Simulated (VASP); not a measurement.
Crystal: SiC5.

```
CELL_PARAMETERS angstrom
-2.91715 2.91715 2.47433
2.91715 -2.91715 2.47433
2.91715 2.91715 -2.47433
ATOMIC_POSITIONS crystal
Si 0.50000 0.50000 0.00000
C 0.28541 0.28541 0.57082
C 0.71459 0.71459 0.42918
C 0.71459 0.28541 0.00000
C 0.28541 0.71459 0.00000
C 0.00000 0.00000 0.00000
```

The cell was generated, and may not be a known phase.

```yaml
Program: VASP 6.6.1
Task: relaxation of cell and atoms
Functional: PBE
Potentials_or_basis: VASP PAW PBE potentials, release 64 (Si, C)
Cutoff: 600 eV
k_mesh: 4 × 4 × 4
Occupations: gaussian, width 0.2 eV
Spin: no spin polarisation
```

At the start: pressure -8.8 GPa; volume 14.04 Å³/atom.

Question: Where does the relaxation end?

Answer: Over 15 steps the energy falls by 1281.2 meV/atom and the volume is 8.28 Å³/atom (-41.0 %); space group I4/mmm (No. 139, to 0.1 Å) before and after.

Step by step:
```tsv
step	energy change (eV)	largest force (eV/Å)	pressure (GPa)	volume (Å³)
1	0.0000	3.0324	-8.82	84.22
2	-3.0936	1.3254	-23.32	74.84
3	-1.4293	4.4321	80.06	47.00
4	-5.4598	0.5954	-26.68	67.25
5	-6.6561	0.8659	-6.93	57.09
6	-6.7466	0.6490	-14.01	59.26
7	-6.7325	0.4458	-17.38	60.36
8	-6.6892	0.1316	26.47	46.58
9	-7.1654	0.2913	-1.17	53.07
10	-7.5903	0.9217	8.65	48.00
11	-7.6241	0.6907	5.56	48.85
12	-7.6591	0.1222	-4.16	50.47
13	-7.6827	0.1801	-0.58	49.80
14	-7.6864	0.0844	-0.19	49.63
15	-7.6871	0.0079	-0.32	49.68
```

Final structure:
```
CELL_PARAMETERS angstrom
-2.62971 2.62971 1.79590
2.62971 -2.62971 1.79590
2.62971 2.62971 -1.79590
ATOMIC_POSITIONS crystal
Si 0.50000 0.50000 0.00000
C 0.23574 0.23574 0.47148
C 0.76426 0.76426 0.52852
C 0.76426 0.23574 0.00000
C 0.23574 0.76426 0.00000
C 0.00000 0.00000 0.00000
```

Caveat: the k points lie up to 0.53 Å⁻¹ apart in the final cell, too coarse for converged energies and pressures of a metal; the volume moved by over 15 % at a fixed basis, so the end points are rough.

Timing: the PBE cell relaxation behind this (6 atoms in its input) took 5.6 min of wall time on one MPI rank of Intel Xeon 8481C. Launch command: `mpirun -np 1 vasp_std > vasp.out`. The host was shared with other jobs.
